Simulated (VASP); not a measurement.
# CuI (F-43m) in VASP: settings compared, part 2 of 2

VASP 6.6.1.

### Step 4. Single point, HSE06

The input, POSCAR:

```
CuI
1.0
    0.0000000000      3.0120429050      3.0120429050
    3.0120429050      0.0000000000      3.0120429050
    3.0120429050      3.0120429050      0.0000000000
Cu I
1 1
Direct
    0.2500000000      0.2500000000      0.2500000000
    0.0000000000      0.0000000000      0.0000000000
```

The input, INCAR.step1:

```
SYSTEM = CuI
PREC     = Accurate       ! precision mode
ENCUT    = 520            ! plane-wave cutoff, eV
EDIFF    = 1E-5           ! SCF threshold, eV
ISMEAR   = 0              ! smearing method
SIGMA    = 0.01           ! smearing width, eV
LREAL    = .FALSE.        ! projectors in reciprocal space
LASPH    = .TRUE.         ! aspherical terms in the spheres
NELM     = 80             ! most SCF steps
ALGO     = Normal         ! electronic algorithm
ISIF     = 2              ! what is computed and relaxed
LWAVE    = .TRUE.         ! write WAVECAR
LCHARG   = .FALSE.        ! write CHGCAR
NBANDS   = 16             ! bands
GGA      = PE             ! functional
```

The input, INCAR.step2:

```
SYSTEM = CuI
PREC     = Accurate       ! precision mode
ENCUT    = 520            ! plane-wave cutoff, eV
EDIFF    = 1E-7           ! SCF threshold, eV
ISMEAR   = 0              ! smearing method
SIGMA    = 0.01           ! smearing width, eV
LREAL    = .FALSE.        ! projectors in reciprocal space
LASPH    = .TRUE.         ! aspherical terms in the spheres
NELM     = 80             ! most SCF steps
ALGO     = Normal         ! electronic algorithm
ISIF     = 2              ! what is computed and relaxed
LWAVE    = .FALSE.        ! write WAVECAR
LCHARG   = .FALSE.        ! write CHGCAR
GGA      = PE             ! functional
LHFCALC  = .TRUE.         ! exact exchange
HFSCREEN = 0.2079         ! screening, 1/A
PRECFOCK = Normal       
NBANDS   = 16             ! bands
ISTART   = 1
```

The input, KPOINTS:

```
Automatic mesh
0
G
  4 4 4
  0 0 0
```

Potentials or basis: VASP PAW PBE potentials, release 64 (Cu, I).

Run with:

```sh
> cat potpaw_PBE.64/Cu/POTCAR potpaw_PBE.64/I/POTCAR > POTCAR
> cp INCAR.step1 INCAR
> mpirun -np 1 vasp_std > vasp.out
> cp INCAR.step2 INCAR
> mpirun -np 1 vasp_std > vasp.out
```

OUTCAR:

```text
SYSTEM = CuI
   PREC = Accurate
   ENCUT = 520
   EDIFF = 1E-7
   ISMEAR = 0
   LREAL = .FALSE.
   LASPH = .TRUE.
   NELM = 80
   ISIF = 2
   GGA = PE
   LHFCALC = .TRUE.
   HFSCREEN = 0.2079
   PRECFOCK = Normal
   ISTART = 1

 ion  position               nearest neighbor table
   1  0.250  0.250  0.250-   2 2.61   2 2.61   2 2.61   2 2.61
   2  0.000  0.000  0.000-   1 2.61   1 2.61   1 2.61   1 2.61

  LATTYP: Found a face centered cubic cell.
 ALAT       =     6.0240858100

  Lattice vectors:

 A1 = (   0.0000000000,   3.0120429050,   3.0120429050)
 A2 = (   3.0120429050,   0.0000000000,   3.0120429050)
 A3 = (   3.0120429050,   3.0120429050,   0.0000000000)

Analysis of symmetry for initial positions (statically):
=====================================================================
 Subroutine PRICEL returns:
 Original cell was already a primitive cell.

 Routine SETGRP: Setting up the symmetry group for a
 face centered cubic supercell.

 Subroutine GETGRP returns: Found 24 space group operations
 (whereof 24 operations were pure point group operations)
 out of a pool of 48 trial point group operations.

[... 150 lines left out ...]

  energy without entropy =       -6.42808974  energy(sigma->0) =       -6.42808974

 E-fermi :   3.8170     XC(G=0):  -7.4819

 val. band max:        3.6997159282   @ k =   0.0000   0.0000   0.0000
 cond. band min:       6.3320897038   @ k =   0.0000   0.0000   0.0000
 fundamental gap:      2.6323737757
 Fermi energy:         3.8170265048

 k-point     1 :       0.0000    0.0000    0.0000
  band No.  band energies     occupation
      1     -11.1542      2.00000
      2      -0.3921      2.00000
      3      -0.3921      2.00000
      4      -0.3921      2.00000
      5       1.1293      2.00000
      6       1.1293      2.00000
[... 129 lines left out ...]
      3      -1.0238      2.00000
      4      -0.2006      2.00000
      5       1.0552      2.00000
      6       1.2198      2.00000
[... 8 lines left out ...]
     15      17.0564      0.00000
     16      17.4156      0.00000

------------------------ aborting loop because EDIFF is reached ----------------------------------------

  FORCE on cell =-STRESS in cart. coord.  units (eV):
  Direction    XX          YY          ZZ          XY          YZ          ZX
  --------------------------------------------------------------------------------------
  -------------------------------------------------------------------------------------
  Total        0.4946886      0.4946886      0.4946886      0.0000000      0.0000000      0.0000000
  in kB       14.5020388     14.5020388     14.5020388      0.0000000      0.0000000      0.0000000
  external PRESSURE =      14.5020388 kB  Pullay stress =       0.0000000 kB

 VOLUME and BASIS-vectors are now :
 -----------------------------------------------------------------------------
  energy-cutoff  :      520.00
  volume of cell :       54.65
      direct lattice vectors                 reciprocal lattice vectors
     0.000000000  3.012042905  3.012042905    -0.166000291  0.166000291  0.166000291
     3.012042905  0.000000000  3.012042905     0.166000291 -0.166000291  0.166000291
     3.012042905  3.012042905  0.000000000     0.166000291  0.166000291 -0.166000291

 POSITION                                       TOTAL-FORCE (eV/Angst)
 -----------------------------------------------------------------------------------
      1.50602      1.50602      1.50602         0.000000      0.000000      0.000000
      0.00000      0.00000      0.00000        -0.000000     -0.000000     -0.000000
 -----------------------------------------------------------------------------------
    total drift:                               -0.000269     -0.000236     -0.000194

  FREE ENERGIE OF THE ION-ELECTRON SYSTEM (eV)
  ---------------------------------------------------
  free  energy   TOTEN  =        -6.4280897445 eV

  energy  without entropy=       -6.4280897445  energy(sigma->0) =       -6.42808974
```

OUTCAR.step1:

```text
SYSTEM = CuI
   PREC = Accurate
   ENCUT = 520
   EDIFF = 1E-5
   ISMEAR = 0
   LREAL = .FALSE.
   LASPH = .TRUE.
[... 354 lines left out ...]
      1.50602      1.50602      1.50602        -0.000000      0.000000     -0.000000
      0.00000      0.00000      0.00000         0.000000     -0.000000      0.000000
 -----------------------------------------------------------------------------------
    total drift:                                0.000000      0.000000      0.000000

  FREE ENERGIE OF THE ION-ELECTRON SYSTEM (eV)
  ---------------------------------------------------
  free  energy   TOTEN  =        -5.5210627472 eV

  energy  without entropy=       -5.5210627472  energy(sigma->0) =       -5.52106275
```

OSZICAR.step1:

```text
N       E                     dE             d eps       ncg     rms          rms(c)
DAV:   1     0.898245833286E+02    0.89825E+02   -0.76742E+03   256   0.123E+03
DAV:   2    -0.384277748560E+00   -0.90209E+02   -0.82414E+02   272   0.223E+02
DAV:   3    -0.559633125704E+01   -0.52121E+01   -0.51462E+01   336   0.583E+01
DAV:   4    -0.573941551404E+01   -0.14308E+00   -0.14304E+00   304   0.876E+00
DAV:   5    -0.574761010784E+01   -0.81946E-02   -0.81945E-02   400   0.247E+00    0.513E+00
DAV:   6    -0.566834582367E+01    0.79264E-01   -0.27237E+00   256   0.446E+01    0.343E+00
DAV:   7    -0.552166416207E+01    0.14668E+00   -0.65024E-01   280   0.264E+01    0.169E+00
DAV:   8    -0.552319929305E+01   -0.15351E-02   -0.38093E-02   392   0.273E+00    0.429E-01
DAV:   9    -0.552085001333E+01    0.23493E-02   -0.91672E-03   336   0.283E+00    0.129E-01
DAV:  10    -0.552105850270E+01   -0.20849E-03   -0.64082E-04   312   0.159E-01    0.343E-02
DAV:  11    -0.552106282505E+01   -0.43224E-05   -0.11633E-04   320   0.304E-01    0.279E-02
DAV:  12    -0.552106274724E+01    0.77814E-07   -0.58704E-06   224   0.378E-02
   1 F= -.55210627E+01 E0= -.55210627E+01  d E =-.151370E-36
```

It took 7.9 min on 1 thread of Intel Xeon Platinum 8259CL at 2.50GHz (Skylake/Cascade Lake), shared host; peak memory 0.29 GiB.

Results:

- Free energy: -6.4281 eV
- Pressure: 1.5 GPa
- Band gap on the k mesh: 2.63 eV

Caveat: the k points lie up to 0.45 Å⁻¹ apart; the PAW data sets were made with another functional, which shifts forces and pressure a little; spin-orbit coupling is left out, which moves the levels of the heavy elements.

### Step 5. Overview

| level | k mesh | smearing | grid for exact exchange (PRECFOCK) | share of exact exchange | screening parameter | gap on the mesh (eV) | pressure (GPa) |
| --- | --- | --- | --- | --- | --- | --- | --- |
| PBE | 6 × 6 × 6 | methfessel-paxton 0.05 eV | - | - | - | 1.19 | 1.2 |
| r2SCAN | 6 × 6 × 6 | gaussian 0.01 eV | - | - | - | 1.67 | 0.0 |
| HSE06 | 4 × 4 × 4 | gaussian 0.01 eV | Normal | 0.25 | 0.2079 1/Å | 2.63 | 1.5 |

Alike in all rows: task single point; potentials or basis VASP PAW PBE potentials, release 64 (Cu, I); no spin polarisation; cell as given; cutoff (eV) 520.

Caveats: some runs use coarse meshes; spin-orbit coupling is left out, which moves the levels of the heavy elements; the PAW data sets were made with another functional, which shifts forces and pressure a little (at least some runs).

Absolute energies hang on the potentials; compare differences alone.
